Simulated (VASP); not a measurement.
# KTaO3 (Pm-3m) in VASP: notebook

Runs on KTaO3. Level: PBEsol. Tasks: single point, relaxation of cell and atoms.

Program: VASP 6.6.1. These are calculated values, not measurements. Logs are shortened: lines on timing, memory, paths and dates and some standing lists are left out, and cuts for length are marked.

### 1 The cell of the first run

The structure is cubic, space group Pm-3m (No. 221). The conventional cell has a = 3.962 Å, b = 3.962 Å, c = 3.962 Å, α = 90.00°, β = 90.00°, γ = 90.00°. K (site symmetry m-3m) has 12 O at 2.80 Å and 8 Ta at 3.43 Å within 3.7 Å. Within 2.6 Å of Ta (site symmetry m-3m) lie 6 O at 1.98 Å. Within 2.6 Å of O (site symmetry 4/mmm) lie 2 Ta at 1.98 Å.

### 2 Single point, PBEsol

Input file INCAR:

```
SYSTEM = KTaO3
PREC     = Accurate       ! precision mode
ENCUT    = 600            ! plane-wave cutoff, eV
EDIFF    = 1E-6           ! SCF threshold, eV
ISMEAR   = -1             ! smearing method
SIGMA    = 0.02           ! smearing width, eV
LREAL    = .False.        ! projectors in reciprocal space
LASPH    = .True.         ! aspherical terms in the spheres
NELM     = 120            ! most SCF steps
ALGO     = Normal         ! electronic algorithm
ISIF     = 2              ! what is computed and relaxed
LWAVE    = .False.        ! write WAVECAR
LCHARG   = .False.        ! write CHGCAR
GGA      = PS             ! functional
NBANDS   = 27             ! bands
GGA_COMPAT= .False.
```

Input file KPOINTS:

```
regular mesh
0
Gamma
  6 6 6
  0 0 0
```

Input file POSCAR:

```
KTaO3
1.0
    3.9615320794      0.0000000000      0.0000000000
    0.0000000000      3.9615320794      0.0000000000
    0.0000000000      0.0000000000      3.9615320794
K Ta O
1 1 3
Direct
    0.5000000000      0.5000000000      0.5000000000
    0.0000000000      0.0000000000      0.0000000000
    0.5000000000      0.0000000000      0.0000000000
    0.0000000000      0.5000000000      0.0000000000
    0.0000000000      0.0000000000      0.5000000000
```

Potentials or basis: VASP PAW PBE potentials, release 64 (K_sv, Ta_pv, O).

Command:

```console
$ cat potpaw_PBE.64/K_sv/POTCAR potpaw_PBE.64/Ta_pv/POTCAR potpaw_PBE.64/O/POTCAR > POTCAR
$ mpirun -np 1 vasp_std > vasp.out
```

OUTCAR:

```text
SYSTEM = KTaO3
   PREC = Accurate
   ENCUT = 600
   EDIFF = 1E-6
   ISMEAR = -1
   LREAL = .False.
   LASPH = .True.
   NELM = 120
   ISIF = 2
   GGA = PS

 ion  position               nearest neighbor table
   1  0.500  0.500  0.500-   3 2.80   4 2.80   5 2.80   3 2.80   4 2.80   3 2.80   5 2.80   3 2.80
                             4 2.80   5 2.80   4 2.80   5 2.80   2 3.43   2 3.43   2 3.43   2 3.43
   2  0.000  0.000  0.000-   3 1.98   4 1.98   5 1.98   5 1.98   4 1.98   3 1.98   1 3.43   1 3.43
                             1 3.43   1 3.43   1 3.43   1 3.43   1 3.43   1 3.43
   3  0.500  0.000  0.000-   2 1.98   2 1.98   1 2.80   1 2.80   1 2.80   1 2.80
   4  0.000  0.500  0.000-   2 1.98   2 1.98   1 2.80   1 2.80   1 2.80   1 2.80
   5  0.000  0.000  0.500-   2 1.98   2 1.98   1 2.80   1 2.80   1 2.80   1 2.80

  LATTYP: Found a simple cubic cell.
 ALAT       =     3.9615320794

  Lattice vectors:

 A1 = (   3.9615320794,   0.0000000000,   0.0000000000)
 A2 = (   0.0000000000,   3.9615320794,   0.0000000000)
 A3 = (   0.0000000000,   0.0000000000,   3.9615320794)

Analysis of symmetry for initial positions (statically):
=====================================================================
 Subroutine PRICEL returns:
 Original cell was already a primitive cell.

 Routine SETGRP: Setting up the symmetry group for a
 simple cubic supercell.

 Subroutine GETGRP returns: Found 48 space group operations
 (whereof 48 operations were pure point group operations)
 out of a pool of 48 trial point group operations.

The static configuration has the point symmetry O_h .

Analysis of symmetry for dynamics (positions and initial velocities):
=====================================================================
 Subroutine PRICEL returns:
 Original cell was already a primitive cell.

 Routine SETGRP: Setting up the symmetry group for a
 simple cubic supercell.

 Subroutine GETGRP returns: Found 48 space group operations
 (whereof 48 operations were pure point group operations)
 out of a pool of 48 trial point group operations.

The dynamic configuration has the point symmetry O_h .

 Subroutine INISYM returns: Found 48 space group operations
 (whereof 48 operations are pure point group operations),
 and found     1 'primitive' translations

----------------------------------------------------------------------------------------

                                     Primitive cell

  volume of cell :      62.1712

  direct lattice vectors                    reciprocal lattice vectors
     3.961532079  0.000000000  0.000000000     0.252427591  0.000000000  0.000000000
     0.000000000  3.961532079  0.000000000     0.000000000  0.252427591  0.000000000
     0.000000000  0.000000000  3.961532079     0.000000000  0.000000000  0.252427591

  length of vectors
     3.961532079  3.961532079  3.961532079     0.252427591  0.252427591  0.252427591

  position of ions in fractional coordinates (direct lattice)
     0.500000000  0.500000000  0.500000000
     0.000000000  0.000000000  0.000000000
     0.500000000  0.000000000  0.000000000
     0.000000000  0.500000000  0.000000000
     0.000000000  0.000000000  0.500000000

  ion indices of the primitive-cell ions
   primitive index   ion index
                 1           1
                 2           2
                 3           3
                 4           4
                 5           5

----------------------------------------------------------------------------------------

 KPOINTS: regular mesh

Automatic generation of k-mesh.
 Grid dimensions read from file:
 generate k-points for:    6    6    6

 Generating k-lattice:

  Cartesian coordinates                     Fractional coordinates (reciprocal lattice)
     0.042071265  0.000000000  0.000000000     0.166666667  0.000000000  0.000000000
     0.000000000  0.042071265  0.000000000     0.000000000  0.166666667  0.000000000
     0.000000000  0.000000000  0.042071265     0.000000000  0.000000000  0.166666667

  Length of vectors
     0.042071265  0.042071265  0.042071265

  Shift w.r.t. Gamma in fractional coordinates (k-lattice)
     0.000000000  0.000000000  0.000000000

 Subroutine IBZKPT returns following result:
 ===========================================

 Found     20 irreducible k-points:

 Following reciprocal coordinates:
            Coordinates               Weight
  0.000000  0.000000  0.000000      1.000000
  0.166667  0.000000  0.000000      6.000000
  0.333333  0.000000  0.000000      6.000000
  0.500000  0.000000  0.000000      3.000000
  0.166667  0.166667  0.000000     12.000000
  0.333333  0.166667  0.000000     24.000000
[... 12 lines left out ...]
  0.500000  0.500000  0.333333      6.000000
  0.500000  0.500000  0.500000      1.000000
   k-points           NKPTS =     20   k-points in BZ     NKDIM =     20   number of bands    NBANDS=     27
   number of dos      NEDOS =    301   number of ions     NIONS =      5
   total plane-waves  NPLWV =  32768
   dimension x,y,z NGX =    32 NGY =   32 NGZ =   32
   dimension x,y,z NGXF=    64 NGYF=   64 NGZF=   64
   ions per type =               1   1   3
   NGX,Y,Z   is equivalent  to a cutoff of  13.43, 13.43, 13.43 a.u.
   NGXF,Y,Z  is equivalent  to a cutoff of  26.86, 26.86, 26.86 a.u.
 SYSTEM =  KTaO3
   PREC   = accura    normal or accurate (medium, high low for compatibility)
   ISTART =      0    job   : 0-new  1-cont  2-samecut
   ICHARG =      2    charge: 1-file 2-atom 10-const
   ISPIN  =      1    spin polarized calculation?
   LNONCOLLINEAR =      F non collinear calculations
   LSORBIT =      F    spin-orbit coupling
   LASPH  =      T    aspherical Exc in radial PAW
   ENCUT  =  600.0 eV  44.10 Ry    6.64 a.u.   7.91  7.91  7.91*2*pi/ulx,y,z
   NELM   =    120;   NELMIN=  2; NELMDL= -5     # of ELM steps
   EDIFF  = 0.1E-05   stopping-criterion for ELM
   LREAL  =      F    real-space projection
   EDIFFG = 0.1E-04   stopping-criterion for IOM
   NSW    =      0    number of steps for IOM
   IBRION =     -1    ionic relax: 0-MD 1-quasi-New 2-CG
   NFREE  =      0    steps in history (QN), initial steepest desc. (CG)
   ISIF   =      2    stress and relaxation
   ISYM   =      2    0-nonsym 1-usesym 2-fastsym
   POTIM  = 0.5000    time-step for ionic-motion
   TEBEG  =    0.0;   TEEND  =   0.0 temperature during run
   PSTRESS=    0.0 pullay stress
   NELECT =      38.0000    total number of electrons
   NUPDOWN=      -1.0000    fix difference up-down
   EMIN   =  10.00;   EMAX   =-10.00  energy-range for DOS
   EFERMI =   0.00;   METHOD = LEGACY
   ISMEAR =    -1;   SIGMA  =   0.02  broadening in eV -4-tet -1-fermi 0-gaus
   EFERMI_NEDOS =   21; number of points for ismear=-14 and -15
   IALGO  =     38    algorithm
   IMIX   =      4    mixing-type and parameters
     AMIX     =   0.40;   BMIX     =  1.00
     AMIX_MAG =   1.60;   BMIX_MAG =  1.00
  volume/ion in A,a.u.               =      12.43        83.91
  Fermi-wavevector in a.u.,A,eV,Ry     =   1.389332  2.625458 26.262574  1.930245
  Thomas-Fermi vector in A             =   2.513373
   LORBIT       =      0    0 simple, 1 ext, 2 COOP (PROOUT), +10 PAW based schemes
   GGA     = PS    functional components
   LHFCALC =     F    Hartree Fock is set to
   AEXX    =    0.0000 exact exchange contribution
   IVDW    =     0    specifies the selected vdW correction
   LEPSILON=     F    determine dielectric tensor
   LRPA    =     F    only Hartree local field effects (RPA)
 non-spin polarized calculation
  energy-cutoff  :      600.00
  volume of cell :       62.17
 maximum number of plane-waves:      2103
 NGX is ok and might be reduce to    32

 number of electron      37.9999983 magnetization

 Free energy of the ion-electron system (eV)
  ---------------------------------------------------
  ext. energy  EPLUGINS =         0.00000000
  ---------------------------------------------------
  free energy    TOTEN  =       -42.90690414 eV

  energy without entropy =      -42.90690414  energy(sigma->0) =      -42.90690414

 E-fermi :   2.2830     XC(G=0): -11.2463

 val. band max:        1.8009696728   @ k =   0.5000   0.5000   0.5000
 cond. band min:       3.9267649807   @ k =   0.0000   0.0000   0.0000
 fundamental gap:      2.1257953079
 Fermi energy:         2.2830154743

 k-point     1 :       0.0000    0.0000    0.0000
  band No.  band energies     occupation
      1     -32.1748      2.00000
      2     -32.1748      2.00000
      3     -32.1748      2.00000
      4     -25.3009      2.00000
      5     -15.7587      2.00000
      6     -15.0260      2.00000
[... 19 lines left out ...]
     26       9.7085      0.00000
     27       9.7085      0.00000

 k-point     2 :       0.1667    0.0000    0.0000
  band No.  band energies     occupation
      1     -32.2003      2.00000
      2     -32.1738      2.00000
      3     -32.1738      2.00000
      4     -25.2925      2.00000
      5     -15.6886      2.00000
      6     -15.0196      2.00000
[... 19 lines left out ...]
     26      10.0659      0.00000
     27      10.2183      0.00000

 k-point     3 :       0.3333    0.0000    0.0000
  band No.  band energies     occupation
      1     -32.2507      2.00000
      2     -32.1718      2.00000
      3     -32.1718      2.00000
      4     -25.2758      2.00000
      5     -15.6540      2.00000
      6     -15.0068      2.00000
[... 19 lines left out ...]
     26      10.8291      0.00000
     27      11.9216      0.00000

 k-point     4 :       0.5000    0.0000    0.0000
  band No.  band energies     occupation
      1     -32.2756      2.00000
      2     -32.1708      2.00000
      3     -32.1708      2.00000
      4     -25.2675      2.00000
      5     -15.6627      2.00000
      6     -15.0005      2.00000
[... 19 lines left out ...]
     26      11.2409      0.00000
     27      12.2254      0.00000
[... 396 lines left out ...]
      4     -25.2423      2.00000
      5     -14.4921      2.00000
      6     -14.2884      2.00000
[... 19 lines left out ...]
     26      13.0713      0.00000
     27      13.4399      0.00000

 k-point    19 :       0.5000    0.5000    0.3333
  band No.  band energies     occupation
      1     -32.2668      2.00000
      2     -32.2668      2.00000
      3     -32.2413      2.00000
      4     -25.2379      2.00000
      5     -14.3688      2.00000
      6     -14.0363      2.00000
[... 19 lines left out ...]
     26      12.8909      0.00000
     27      13.4588      0.00000

 k-point    20 :       0.5000    0.5000    0.5000
  band No.  band energies     occupation
      1     -32.2657      2.00000
      2     -32.2657      2.00000
      3     -32.2657      2.00000
      4     -25.2333      2.00000
      5     -14.0112      2.00000
      6     -14.0112      2.00000
[... 19 lines left out ...]
     26      12.5756      0.00000
     27      14.0561      0.00000

------------------------ aborting loop because EDIFF is reached ----------------------------------------

  FORCE on cell =-STRESS in cart. coord.  units (eV):
  Direction    XX          YY          ZZ          XY          YZ          ZX
  --------------------------------------------------------------------------------------
  -------------------------------------------------------------------------------------
  Total        1.7355397      1.7355397      1.7355397      0.0000000      0.0000000     -0.0000000
  in kB       44.7255399     44.7255399     44.7255399      0.0000000      0.0000000     -0.0000000
  external PRESSURE =      44.7255399 kB  Pullay stress =       0.0000000 kB

 VOLUME and BASIS-vectors are now :
 -----------------------------------------------------------------------------
  energy-cutoff  :      600.00
  volume of cell :       62.17
      direct lattice vectors                 reciprocal lattice vectors
     3.961532079  0.000000000  0.000000000     0.252427591  0.000000000  0.000000000
     0.000000000  3.961532079  0.000000000     0.000000000  0.252427591  0.000000000
     0.000000000  0.000000000  3.961532079     0.000000000  0.000000000  0.252427591

 POSITION                                       TOTAL-FORCE (eV/Angst)
 -----------------------------------------------------------------------------------
      1.98077      1.98077      1.98077         0.000000      0.000000      0.000000
      0.00000      0.00000      0.00000         0.000000      0.000000      0.000000
      1.98077      0.00000      0.00000         0.000000      0.000000      0.000000
      0.00000      1.98077      0.00000         0.000000      0.000000      0.000000
      0.00000      0.00000      1.98077         0.000000      0.000000      0.000000
 -----------------------------------------------------------------------------------
    total drift:                                0.000000      0.000000     -0.000000

  FREE ENERGIE OF THE ION-ELECTRON SYSTEM (eV)
  ---------------------------------------------------
  free  energy   TOTEN  =       -42.9069041406 eV

  energy  without entropy=      -42.9069041406  energy(sigma->0) =      -42.90690414
```

Wall time 60 s (1 thread of Intel Xeon 8259CL, shared host); peak memory 0.2 GiB.

What came out:

```yaml
Free_energy: -42.9069 eV
Pressure: 4.5 GPa
Band_gap_on_the_k_mesh: 2.13 eV (least direct gap 2.74 eV)
```

Caveat: the cell stands under pressure; the PAW data sets were made with another functional, which shifts forces and pressure a little; spin-orbit coupling is left out, which moves the levels of the heavy elements. A k mesh can miss the band edges.

### 3 Single point, PBEsol

This run uses another cell than the first one, of 12.69 Å³/atom.

Input file INCAR:

```
PREC     = Accurate       # precision mode
ENCUT    = 600            # plane-wave cutoff, eV
EDIFF    = 1E-6           # SCF threshold, eV
ISMEAR   = -1             # smearing method
SIGMA    = 0.02           # smearing width, eV
LREAL    = F              # projectors in reciprocal space
LASPH    = T              # aspherical terms in the spheres
NELM     = 120            # most SCF steps
ALGO     = Normal         # electronic algorithm
ISIF     = 2              # what is computed and relaxed
LWAVE    = F              # write WAVECAR
LCHARG   = F              # write CHGCAR
GGA      = PS             # functional
NBANDS   = 27             # bands
GGA_COMPAT= F
```

Input file KPOINTS:

```
regular mesh
0
Gamma
  6 6 6
```

Edit POSCAR of step 2 so:

```diff
@@ -2,5 +2,5 @@
 1.0
-    3.9615320794      0.0000000000      0.0000000000
-    0.0000000000      3.9615320794      0.0000000000
-    0.0000000000      0.0000000000      3.9615320794
+    3.9883000000      0.0000000000      0.0000000000
+    0.0000000000      3.9883000000      0.0000000000
+    0.0000000000      0.0000000000      3.9883000000
 K Ta O
```

Potentials or basis: VASP PAW PBE potentials, release 64 (K_sv, Ta_pv, O).

Command:

```console
$ cat potpaw_PBE.64/K_sv/POTCAR potpaw_PBE.64/Ta_pv/POTCAR potpaw_PBE.64/O/POTCAR > POTCAR
$ mpirun -np 1 vasp_std > vasp.out
```

Run time: 57 s. Hardware: 1 thread of Intel Xeon 8259CL, shared host; peak memory 0.2 GiB.

It converged, with:

| Quantity | Value |
| --- | --- |
| Free energy | -42.9273 eV |
| Pressure | 0.1 GPa |
| Band gap on the k mesh | 2.09 eV (least direct gap 2.71 eV) |

Levels at points of the mesh, in eV from the valence-band top:
```
           k point  band 15  band 16  band 17  band 18  band 19  band 20  band 21  band 22  band 23  band 24
(0.00, 0.00, 0.00)    -1.07    -1.07    -0.62    -0.62    -0.62     2.09     2.09     2.09     6.44     6.75
(0.50, 0.00, 0.00)    -2.35    -2.18    -1.55    -0.85    -0.85     2.25     4.98     4.98     6.79     8.39
(0.50, 0.50, 0.00)    -2.88    -1.66    -1.45    -1.45    -0.04     5.02     5.02     6.31     7.63    10.03
(0.50, 0.50, 0.50)    -3.95    -3.95     0.00     0.00     0.00     6.45     6.45     6.45     8.80     8.80
```

Caveat: the PAW data sets were made with another functional, which shifts forces and pressure a little; spin-orbit coupling is left out, which moves the levels of the heavy elements.

### 4 Single point, PBEsol

This run uses another cell than the first one, of 12.66 Å³/atom.

Input file INCAR:

```
SYSTEM = KTaO3
PREC = Accurate
ENCUT = 600
EDIFF = 1E-6
ISMEAR = -1
SIGMA = 0.02
LREAL = .FALSE.
LASPH = .TRUE.
NELM = 120
ALGO = Normal
ISIF = 2
LWAVE = .FALSE.
LCHARG = .TRUE.
GGA = PS
LELF = .TRUE.
LVHAR = .TRUE.
NBANDS = 27
GGA_COMPAT = .FALSE.
```

Input file KPOINTS:

```
regular mesh
0
G
  6 6 6
  0 0 0
```

Edit POSCAR of step 3 so:

```diff
@@ -2,5 +2,5 @@
 1.0
-    3.9883000000      0.0000000000      0.0000000000
-    0.0000000000      3.9883000000      0.0000000000
-    0.0000000000      0.0000000000      3.9883000000
+    3.9853823149      0.0000000000      0.0000000000
+    0.0000000000      3.9853823149      0.0000000000
+    0.0000000000      0.0000000000      3.9853823149
 K Ta O
```

Command:

```console
$ cat potpaw_PBE.64/K_sv/POTCAR potpaw_PBE.64/Ta_pv/POTCAR potpaw_PBE.64/O/POTCAR > POTCAR
$ mpirun -np 1 vasp_std > vasp.out
```

Run time: 67 s. Hardware: 1 thread of Intel Xeon 8259CL, shared host; peak memory 0.2 GiB.

Results (log left out):

| Item | Value |
| --- | --- |
| Free energy | -42.9267 eV |
| Pressure | 0.6 GPa |
| Band gap on the k mesh | 2.09 eV (least direct gap 2.71 eV) |

Levels at points of the mesh, in eV from the valence-band top:
```tsv
k point	band 17	band 18	band 19	band 20	band 21	band 22
(0.00, 0.00, 0.00)	-0.62	-0.62	-0.62	2.09	2.09	2.09
(0.50, 0.00, 0.00)	-1.55	-0.85	-0.85	2.25	5.00	5.00
(0.50, 0.50, 0.00)	-1.45	-1.45	-0.04	5.04	5.04	6.33
(0.50, 0.50, 0.50)	0.00	0.00	0.00	6.47	6.47	6.47
```

Caveat: the PAW data sets were made with another functional, which shifts forces and pressure a little; spin-orbit coupling is left out, which moves the levels of the heavy elements.

### 5 Single point, PBEsol

This run uses another cell than the first one, of 12.94 Å³/atom.

Input file INCAR:

```
SYSTEM = KTaO3
PREC = Accurate
ENCUT = 600
EDIFF = 1E-6
ISMEAR = -1
SIGMA = 0.02
LREAL = .False.
LASPH = .True.
NELM = 120
ALGO = Normal
ISIF = 2
LWAVE = .False.
LCHARG = .False.
GGA = PS
NBANDS = 27
GGA_COMPAT = .False.
```

Input file KPOINTS:

```
Automatic mesh
0
Gamma
  6 6 6
  0 0 0
```

Edit POSCAR of step 4 so:

```diff
@@ -2,5 +2,5 @@
 1.0
-    3.9853823149      0.0000000000      0.0000000000
-    0.0000000000      3.9853823149      0.0000000000
-    0.0000000000      0.0000000000      3.9853823149
+    4.0147133525      0.0000000000      0.0000000000
+    0.0000000000      4.0147133525      0.0000000000
+    0.0000000000      0.0000000000      4.0147133525
 K Ta O
```

Command:

```console
$ cat potpaw_PBE.64/K_sv/POTCAR potpaw_PBE.64/Ta_pv/POTCAR potpaw_PBE.64/O/POTCAR > POTCAR
$ mpirun -np 1 vasp_std > vasp.out
```

Wall time 62 s (1 thread of Intel Xeon 8259CL, shared host); peak memory 0.2 GiB.

The run converged. Its results:

```
Free energy            : -42.9153 eV
Pressure               : -3.7 GPa
Band gap on the k mesh : 2.04 eV (least direct gap 2.67 eV)
```

Levels at points of the mesh, in eV from the valence-band top:
| k point | band 17 | band 18 | band 19 | band 20 | band 21 | band 22 |
| --- | --- | --- | --- | --- | --- | --- |
| (0.00, 0.00, 0.00) | -0.63 | -0.63 | -0.63 | 2.04 | 2.04 | 2.04 |
| (0.50, 0.00, 0.00) | -1.50 | -0.85 | -0.85 | 2.20 | 4.85 | 4.85 |
| (0.50, 0.50, 0.00) | -1.43 | -1.43 | -0.04 | 4.89 | 4.89 | 6.14 |
| (0.50, 0.50, 0.50) | 0.00 | 0.00 | 0.00 | 6.27 | 6.27 | 6.27 |

Caveat: the cell stands under tension; the PAW data sets were made with another functional, which shifts forces and pressure a little; spin-orbit coupling is left out, which moves the levels of the heavy elements. A k mesh can miss the band edges.

[end of part 1 of 2]
